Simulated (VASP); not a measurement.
# AlB3P4 (R-3m) in VASP: single point with PBE

Aim: the single point of AlB3P4 with PBE.

Program: VASP 6.6.1. These are calculated values, not measurements. Logs are shortened: lines on timing, memory, paths and dates and some standing lists are left out, and cuts for length are marked.

## (1) The cell of the first run

The typed cell holds 8 atoms: a = 4.534 Å, b = 4.534 Å, c = 4.534 Å, α = 89.98°, β = 89.98°, γ = 89.98°.

The cell was generated, and may not be a known phase.

## (2) Single point, PBE

File INCAR:

```
SYSTEM = AlB3P4
PREC = Accurate ; ENCUT = 500
EDIFF = 1E-6 ; ISMEAR = 0
SIGMA = 0.2 ; LREAL = .FALSE.
LASPH = .TRUE. ; NELM = 120
ALGO = Normal ; ISIF = 2
LWAVE = .FALSE. ; LCHARG = .TRUE.
GGA = PE ; LELF = .TRUE.
LVHAR = .TRUE. ; NBANDS = 26
GGA_COMPAT = .FALSE.
```

File KPOINTS:

```
regular mesh
0
G
  3 3 3
  0 0 0
```

File POSCAR:

```
AlB3P4
1.0
    3.2054284830      1.8506549966      2.6187606156
   -3.2054284830      1.8506549966      2.6187606156
    0.0000000000     -3.7013099960      2.6187606137
Al B P
1 3 4
Direct
    0.5000000000      0.5000000000      0.5000000000
    0.5000000000      0.5000000000      0.0000000000
    0.0000000000      0.5000000000      0.5000000000
    0.5000000000      0.0000000000      0.5000000000
    0.0000000000      0.0000000000      0.5000000000
    0.5000000000      0.0000000000      0.0000000000
    0.0000000000      0.5000000000      0.0000000000
    0.0000000000      0.0000000000      0.0000000000
```

Potentials or basis: VASP PAW PBE potentials, release 64 (Al, B, P).

Started as:

```sh
$ cat potpaw_PBE.64/Al/POTCAR potpaw_PBE.64/B/POTCAR potpaw_PBE.64/P/POTCAR > POTCAR
$ mpirun -np 1 vasp_std > vasp.out
```

OUTCAR:

```text
SYSTEM = AlB3P4
   PREC = Accurate
   ENCUT = 500
   EDIFF = 1E-6
   ISMEAR = 0
   LREAL = .FALSE.
   LASPH = .TRUE.
   NELM = 120
   ISIF = 2
   GGA = PE

 ion  position               nearest neighbor table
   1  0.500  0.500  0.500-   3 2.27   4 2.27   4 2.27   3 2.27   2 2.27   2 2.27
   2  0.500  0.500  0.000-   6 2.27   7 2.27   6 2.27   7 2.27   1 2.27   1 2.27
   3  0.000  0.500  0.500-   1 2.27   5 2.27   5 2.27   1 2.27   7 2.27   7 2.27
   4  0.500  0.000  0.500-   1 2.27   5 2.27   1 2.27   5 2.27   6 2.27   6 2.27
   5  0.000  0.000  0.500-   3 2.27   4 2.27   3 2.27   4 2.27   8 2.27   8 2.27
   6  0.500  0.000  0.000-   2 2.27   8 2.27   2 2.27   8 2.27   4 2.27   4 2.27
   7  0.000  0.500  0.000-   2 2.27   8 2.27   8 2.27   2 2.27   3 2.27   3 2.27
   8  0.000  0.000  0.000-   6 2.27   7 2.27   7 2.27   6 2.27   5 2.27   5 2.27

  LATTYP: Found a trigonal (rhomboedric) cell.
 ALAT       =     4.5340492761
 COS(alpha) =     0.0003920359

  Lattice vectors:

 A1 = (   3.2054284830,   1.8506549966,   2.6187606156)
 A2 = (  -3.2054284830,   1.8506549966,   2.6187606156)
 A3 = (   0.0000000000,  -3.7013099960,   2.6187606137)

Analysis of symmetry for initial positions (statically):
=====================================================================
 Subroutine PRICEL returns:
 Original cell was already a primitive cell.

 Routine SETGRP: Setting up the symmetry group for a
 trigonal (rhombohedral) supercell.

 Subroutine GETGRP returns: Found 12 space group operations
 (whereof 12 operations were pure point group operations)
 out of a pool of 12 trial point group operations.

The static configuration has the point symmetry D_3d.

Analysis of symmetry for dynamics (positions and initial velocities):
=====================================================================
 Subroutine PRICEL returns:
 Original cell was already a primitive cell.

 Routine SETGRP: Setting up the symmetry group for a
 trigonal (rhombohedral) supercell.

 Subroutine GETGRP returns: Found 12 space group operations
 (whereof 12 operations were pure point group operations)
 out of a pool of 12 trial point group operations.

The dynamic configuration has the point symmetry D_3d.

 Subroutine INISYM returns: Found 12 space group operations
 (whereof 12 operations are pure point group operations),
 and found     1 'primitive' translations

----------------------------------------------------------------------------------------

                                     Primitive cell

  volume of cell :      93.2092

  direct lattice vectors                    reciprocal lattice vectors
     3.205428483  1.850654997  2.618760616     0.155985386  0.090058205  0.127286676
    -3.205428483  1.850654997  2.618760616    -0.155985386  0.090058205  0.127286676
     0.000000000 -3.701309996  2.618760614     0.000000000 -0.180116410  0.127286676

  length of vectors
     4.534049276  4.534049276  4.534049276     0.220553437  0.220553437  0.220553437

  position of ions in fractional coordinates (direct lattice)
     0.500000000  0.500000000  0.500000000
     0.500000000  0.500000000  0.000000000
     1.000000000  0.500000000  0.500000000
     0.500000000  1.000000000  0.500000000
     1.000000000  1.000000000  0.500000000
     0.500000000  1.000000000  0.000000000
     1.000000000  0.500000000  0.000000000
     0.000000000  0.000000000  0.000000000

  ion indices of the primitive-cell ions
   primitive index   ion index
                 1           1
                 2           2
                 3           3
                 4           4
                 5           5
                 6           6
                 7           7
                 8           8

----------------------------------------------------------------------------------------

 KPOINTS: regular mesh

Automatic generation of k-mesh.
 Grid dimensions read from file:
 generate k-points for:    3    3    3

 Generating k-lattice:

  Cartesian coordinates                     Fractional coordinates (reciprocal lattice)
     0.051995129  0.030019402  0.042428892     0.333333333 -0.000000000  0.000000000
    -0.051995129  0.030019402  0.042428892    -0.000000000  0.333333333  0.000000000
     0.000000000 -0.060038803  0.042428892    -0.000000000 -0.000000000  0.333333333

  Length of vectors
     0.073517812  0.073517812  0.073517812

  Shift w.r.t. Gamma in fractional coordinates (k-lattice)
     0.000000000  0.000000000  0.000000000

 Subroutine IBZKPT returns following result:
 ===========================================

 Found      6 irreducible k-points:

 Following reciprocal coordinates:
            Coordinates               Weight
  0.000000  0.000000  0.000000      1.000000
  0.333333  0.000000  0.000000      6.000000
  0.333333  0.333333  0.000000      6.000000
 -0.333333  0.333333  0.000000      6.000000
  0.333333  0.333333  0.333333      2.000000
 -0.333333  0.333333  0.333333      6.000000
   k-points           NKPTS =      6   k-points in BZ     NKDIM =      6   number of bands    NBANDS=     26
   number of dos      NEDOS =    301   number of ions     NIONS =      8
   total plane-waves  NPLWV =  46656
   dimension x,y,z NGX =    36 NGY =   36 NGZ =   36
   dimension x,y,z NGXF=    72 NGYF=   72 NGZF=   72
   ions per type =               1   3   4
   NGX,Y,Z   is equivalent  to a cutoff of  13.20, 13.20, 13.20 a.u.
   NGXF,Y,Z  is equivalent  to a cutoff of  26.40, 26.40, 26.40 a.u.
 SYSTEM =  AlB3P4
   PREC   = accura    normal or accurate (medium, high low for compatibility)
   ISTART =      0    job   : 0-new  1-cont  2-samecut
   ICHARG =      2    charge: 1-file 2-atom 10-const
   ISPIN  =      1    spin polarized calculation?
   LNONCOLLINEAR =      F non collinear calculations
   LSORBIT =      F    spin-orbit coupling
   LASPH  =      T    aspherical Exc in radial PAW
   ENCUT  =  500.0 eV  36.75 Ry    6.06 a.u.   8.27  8.27  8.27*2*pi/ulx,y,z
   NELM   =    120;   NELMIN=  2; NELMDL= -5     # of ELM steps
   EDIFF  = 0.1E-05   stopping-criterion for ELM
   LREAL  =      F    real-space projection
   EDIFFG = 0.1E-04   stopping-criterion for IOM
   NSW    =      0    number of steps for IOM
   IBRION =     -1    ionic relax: 0-MD 1-quasi-New 2-CG
   NFREE  =      0    steps in history (QN), initial steepest desc. (CG)
   ISIF   =      2    stress and relaxation
   ISYM   =      2    0-nonsym 1-usesym 2-fastsym
   POTIM  = 0.5000    time-step for ionic-motion
   TEBEG  =    0.0;   TEEND  =   0.0 temperature during run
   PSTRESS=    0.0 pullay stress
   NELECT =      32.0000    total number of electrons
   NUPDOWN=      -1.0000    fix difference up-down
   EMIN   =  10.00;   EMAX   =-10.00  energy-range for DOS
   EFERMI =   0.00;   METHOD = LEGACY
   ISMEAR =     0;   SIGMA  =   0.20  broadening in eV -4-tet -1-fermi 0-gaus
   EFERMI_NEDOS =   21; number of points for ismear=-14 and -15
   IALGO  =     38    algorithm
   IMIX   =      4    mixing-type and parameters
     AMIX     =   0.40;   BMIX     =  1.00
     AMIX_MAG =   1.60;   BMIX_MAG =  1.00
  volume/ion in A,a.u.               =      11.65        78.63
  Fermi-wavevector in a.u.,A,eV,Ry     =   1.146318  2.166228 17.878682  1.314046
  Thomas-Fermi vector in A             =   2.283003
   LORBIT       =      0    0 simple, 1 ext, 2 COOP (PROOUT), +10 PAW based schemes
   GGA     = PE    functional components
   LHFCALC =     F    Hartree Fock is set to
   AEXX    =    0.0000 exact exchange contribution
   IVDW    =     0    specifies the selected vdW correction
   LEPSILON=     F    determine dielectric tensor
   LRPA    =     F    only Hartree local field effects (RPA)
 non-spin polarized calculation
 Gauss-broadening in eV      SIGMA  =   0.20
  energy-cutoff  :      500.00
  volume of cell :       93.21
 maximum number of plane-waves:      2378
 NGX is ok and might be reduce to    36

 number of electron      31.9999992 magnetization

 Free energy of the ion-electron system (eV)
  ---------------------------------------------------
  ext. energy  EPLUGINS =         0.00000000
  ---------------------------------------------------
  free energy    TOTEN  =       -40.05189058 eV

  energy without entropy =      -39.96400593  energy(sigma->0) =      -40.00794825

 E-fermi :   9.2176     XC(G=0): -11.4496

 val. band max:        9.1398122900   @ k =   0.3333   0.3333   0.0000
 cond. band min:       9.6729268420   @ k =   0.3333   0.3333   0.0000
 fundamental gap:      0.5331145521
 Fermi energy:         9.2176236784

 k-point     1 :       0.0000    0.0000    0.0000
  band No.  band energies     occupation
      1      -7.6774      2.00000
      2      -1.7105      2.00000
      3      -1.7105      2.00000
      4      -0.4475      2.00000
      5       0.2769      2.00000
      6       0.2778      2.00000
[... 18 lines left out ...]
     25      16.3184      0.00000
     26      16.3187      0.00000

 k-point     2 :       0.3333    0.0000    0.0000
  band No.  band energies     occupation
      1      -7.1470      2.00000
      2      -4.0308      2.00000
      3      -1.4081      2.00000
      4      -0.3060      2.00000
      5       0.7573      2.00000
      6       0.7581      2.00000
[... 18 lines left out ...]
     25      15.0095      0.00000
     26      16.0039      0.00000

 k-point     3 :       0.3333    0.3333    0.0000
  band No.  band energies     occupation
      1      -6.5974      2.00000
      2      -3.7226      2.00000
      3      -3.4901      2.00000
      4      -0.4340      2.00000
      5       0.0588      2.00000
      6       1.2367      2.00000
[... 18 lines left out ...]
     25      14.6471      0.00000
     26      15.2703      0.00000

 k-point     4 :      -0.3333    0.3333    0.0000
  band No.  band energies     occupation
      1      -6.5970      2.00000
      2      -3.7249      2.00000
      3      -3.4894      2.00000
      4      -0.4336      2.00000
      5       0.0609      2.00000
      6       1.2370      2.00000
[... 18 lines left out ...]
     25      14.6495      0.00000
     26      15.2699      0.00000

 k-point     5 :       0.3333    0.3333    0.3333
  band No.  band energies     occupation
      1      -6.0200      2.00000
      2      -3.3683      2.00000
      3      -3.3683      2.00000
      4      -2.7456      2.00000
      5       0.3675      2.00000
      6       0.5434      2.00000
[... 18 lines left out ...]
     25      14.2136      0.00000
     26      15.2641      0.00000

 k-point     6 :      -0.3333    0.3333    0.3333
  band No.  band energies     occupation
      1      -6.0191      2.00000
      2      -3.3716      2.00000
      3      -3.3688      2.00000
      4      -2.7448      2.00000
      5       0.3693      2.00000
      6       0.5414      2.00000
[... 18 lines left out ...]
     25      14.2072      0.00000
     26      15.2543      0.00000

------------------------ aborting loop because EDIFF is reached ----------------------------------------

  FORCE on cell =-STRESS in cart. coord.  units (eV):
  Direction    XX          YY          ZZ          XY          YZ          ZX
  --------------------------------------------------------------------------------------
  -------------------------------------------------------------------------------------
  Total       -0.0372187     -0.0372187     -0.0518881     -0.0000000      0.0000000      0.0000000
  in kB       -0.6397541     -0.6397541     -0.8919069     -0.0000000      0.0000000      0.0000000
  external PRESSURE =      -0.7238050 kB  Pullay stress =       0.0000000 kB

 VOLUME and BASIS-vectors are now :
 -----------------------------------------------------------------------------
  energy-cutoff  :      500.00
  volume of cell :       93.21
      direct lattice vectors                 reciprocal lattice vectors
     3.205428483  1.850654997  2.618760616     0.155985386  0.090058205  0.127286676
    -3.205428483  1.850654997  2.618760616    -0.155985386  0.090058205  0.127286676
     0.000000000 -3.701309996  2.618760614     0.000000000 -0.180116410  0.127286676

 POSITION                                       TOTAL-FORCE (eV/Angst)
 -----------------------------------------------------------------------------------
      0.00000     -0.00000      3.92814         0.000000     -0.000000      0.000000
      0.00000      1.85065      2.61876         0.000000      0.000000     -0.000000
     -1.60271     -0.92533      2.61876         0.000000     -0.000000     -0.000000
      1.60271     -0.92533      2.61876         0.000000      0.000000     -0.000000
      0.00000     -1.85065      1.30938        -0.000000      0.000000      0.000000
      1.60271      0.92533      1.30938        -0.000000      0.000000      0.000000
     -1.60271      0.92533      1.30938        -0.000000     -0.000000     -0.000000
      0.00000      0.00000      0.00000        -0.000000      0.000000      0.000000
 -----------------------------------------------------------------------------------
    total drift:                                0.000000      0.000000     -0.000000

  FREE ENERGIE OF THE ION-ELECTRON SYSTEM (eV)
  ---------------------------------------------------
  free  energy   TOTEN  =       -40.0518905841 eV

  energy  without entropy=      -39.9640059253  energy(sigma->0) =      -40.00794825
```

Wall time 32 s (1 thread of AMD EPYC, shared host); peak memory 0.16 GiB.

Results:

- Free energy: -40.0519 eV
- Pressure: -0.1 GPa
- Band gap on the k mesh: zero (bands 16 and 17 overlap by 0.13 eV)

Levels at points of the mesh, in eV from the Fermi level:
```
           k point  band 14  band 15  band 16  band 17  band 18  band 19
(0.00, 0.00, 0.00)    -3.47    -3.47    -2.29     0.64     0.65     0.65
```

Caveat: the k points lie up to 0.46 Å⁻¹ apart; semilocal functionals underestimate gaps, and a narrow one can read as zero.

The gap in the log of VASP goes by the Fermi energy; the results here count the filled bands.